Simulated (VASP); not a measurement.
Set up this calculation in VASP 6.6.1, as the native input.

```yaml
Task: single point
Functional: r2SCAN
Potentials_or_basis: VASP PAW PBE potentials, release 64 (Na_pv, I)
Cutoff: 520 eV
k_mesh: 6 × 6 × 6
Occupations: fermi-dirac, width 0.02 eV
Spin: no spin polarisation
Dipole_correction: no
Further_INCAR_settings: ALGO = Normal; EDIFF = 1e-06; NBANDS = 14
```

Crystal: NaI.

```
CELL_PARAMETERS angstrom
0.00000 3.22972 3.22972
3.22972 0.00000 3.22972
3.22972 3.22972 0.00000
ATOMIC_POSITIONS crystal
Na 0.00000 0.00000 0.00000
I 0.50000 0.50000 0.50000
```

One way to write it, as run:

POSCAR

```
NaI
1.0
    0.0000000000      3.2297205588      3.2297205588
    3.2297205588      0.0000000000      3.2297205588
    3.2297205588      3.2297205588      0.0000000000
Na I
1 1
Direct
    0.0000000000      0.0000000000      0.0000000000
    0.5000000000      0.5000000000      0.5000000000
```

INCAR.step1

```
SYSTEM = NaI
ALGO = Normal ; EDIFF = 1E-4
ENCUT = 520 ; GGA = PE
ISMEAR = -1 ; LASPH = .True.
LCHARG = .False. ; LREAL = .False.
LWAVE = .True. ; NBANDS = 14
NELM = 80 ; PREC = Accurate
SIGMA = 0.02
```

INCAR.step2

```
SYSTEM = NaI
ALGO = Normal ; EDIFF = 1E-6
ENCUT = 520 ; ISIF = 2
ISMEAR = -1 ; ISTART = 1
LASPH = .True. ; LCHARG = .True.
LELF = .True. ; LMIXTAU = .True.
LREAL = .False. ; LVHAR = .True.
LWAVE = .False. ; METAGGA = R2SCAN
NBANDS = 14 ; NELM = 80
PREC = Accurate ; SIGMA = 0.02
```

KPOINTS

```
k-points
0
Gamma
  6 6 6
  0 0 0
```

Potentials or basis: VASP PAW PBE potentials, release 64 (Na_pv, I).

The run is started by

```bash
$ cat potpaw_PBE.64/Na_pv/POTCAR potpaw_PBE.64/I/POTCAR > POTCAR
$ cp INCAR.step1 INCAR
$ mpirun -np 1 vasp_std > vasp.out
$ cp INCAR.step2 INCAR
$ mpirun -np 1 vasp_std > vasp.out
```

Results of the run:

```json
{
 "Pressure": "-0.1 GPa",
 "Band gap on the k mesh": "4.46 eV"
}
```

Caveat: the PAW data sets were made with another functional, which shifts forces and pressure a little; spin-orbit coupling is left out, which moves the levels of the heavy elements.

Run time: 110 s on 1 thread of Intel Xeon 8259CL, with other jobs on the host, peak memory 0.21 GiB.
